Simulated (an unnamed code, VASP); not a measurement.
Given: the input of a run of the unnamed code on TiSi2.

Contents of input.yaml:

```yaml
crystal:
  lattice:
    - [-1.4826264035, 1.7234689397, 4.2399784024]
    - [1.4826264035, -1.7234689397, 4.2399784024]
    - [1.4826264035, 1.7234689397, -4.2399784024]
  atoms:
    - { symbol: Ti, position: [0.0, 0.0, 0.0] }
    - { symbol: Si, position: [0.670078, 0.670078, 0.0] }
    - { symbol: Si, position: [0.329922, 0.329922, 0.0] }
hamiltonian:
  xc: r2scan
  pseudopotentials: { kind: paw }
kpoints:
  mp_grid: { grid: [12, 12, 12] }
scf:
  occupations: { method: fermi_dirac, width: 0.05 }
output:
  forces: true
  stress: true
  eigenvalues: true
```

Potentials or basis: unnamed-code PAW.

Run with:

```console
$ dft run input.yaml --threads 2 --pin off --max-ram 5632MiB --backend cpu --events-out ev --progress --plain --runs-dir out
```

Q: Translate it to VASP 6.6.1. Potentials there: VASP PAW PBE potentials, release 64 (Ti_sv, Si).

A: As run (the cutoff follows the program's own potentials):

File POSCAR:

```
TiSi2
1.0
   -1.4826264035      1.7234689397      4.2399784024
    1.4826264035     -1.7234689397      4.2399784024
    1.4826264035      1.7234689397     -4.2399784024
Ti Si
1 2
Direct
    0.0000000000      0.0000000000      0.0000000000
    0.6700780000      0.6700780000      0.0000000000
    0.3299220000      0.3299220000      0.0000000000
```

The input INCAR.step1:

```
PREC = Accurate
ENCUT = 520
ISMEAR = -1
SIGMA = 0.05
LREAL = False
LASPH = True
NELM = 100
NBANDS = 17
GGA = PE
ALGO = Normal
EDIFF = 1E-4
LWAVE = True
LCHARG = False
```

File INCAR.step2:

```
PREC = Accurate
ENCUT = 520
EDIFF = 1E-6
ISMEAR = -1
SIGMA = 0.05
LREAL = False
LASPH = True
NELM = 100
ALGO = Normal
ISIF = 2
LWAVE = False
LCHARG = True
METAGGA = R2SCAN
LMIXTAU = True
LELF = True
LVHAR = True
NBANDS = 17
ISTART = 1
```

The input KPOINTS:

```
regular mesh
0
Gamma
  12 12 12
```

Potentials or basis: VASP PAW PBE potentials, release 64 (Ti_sv, Si).

Launch:

```console
$ cat potpaw_PBE.64/Ti_sv/POTCAR potpaw_PBE.64/Si/POTCAR > POTCAR
$ cp INCAR.step1 INCAR
$ mpirun -np 1 vasp_std > vasp.out
$ cp INCAR.step2 INCAR
$ mpirun -np 1 vasp_std > vasp.out
```

Both were run:

|  | VASP | unnamed code | unnamed code less VASP |
| --- | --- | --- | --- |
| gap on the k mesh at the Fermi level (eV) | none | none | - |
| pressure (GPa) | -4.7 | -5.0 | -0.28 |
| traceless stress, the component that is largest in VASP (GPa) | -0.81 | -0.82 | -0.014 |
| rms of the force components (eV/Å) | 0.017 | 0.011 | -0.0057 |

VASP's potentials were made for PBE, not for r2SCAN. Atom by atom the forces differ by 0.006 eV/Å (rms over components). A gap of «none» marks a metal or a gap that the smearing closes. With one functional, cell and mesh, what is left measures potentials, basis and numerics.

Run times:

|  | unnamed code | VASP |
| --- | --- | --- |
| wall time | 14 s | not given |
| run on | 2 threads | 1 core |
| processor | Arm Neoverse V1 | Intel Xeon 8259CL |
| launch command | `dft run input.yaml --threads 2 --pin off --max-ram 5632MiB --backend cpu --events-out ev --progress --plain --runs-dir out` | `mpirun -np 1 vasp_std > vasp.out` |

Each run was timed once on a shared host, so it is rough. A run may also have computed things that aren't shown. The unnamed code was a development build.
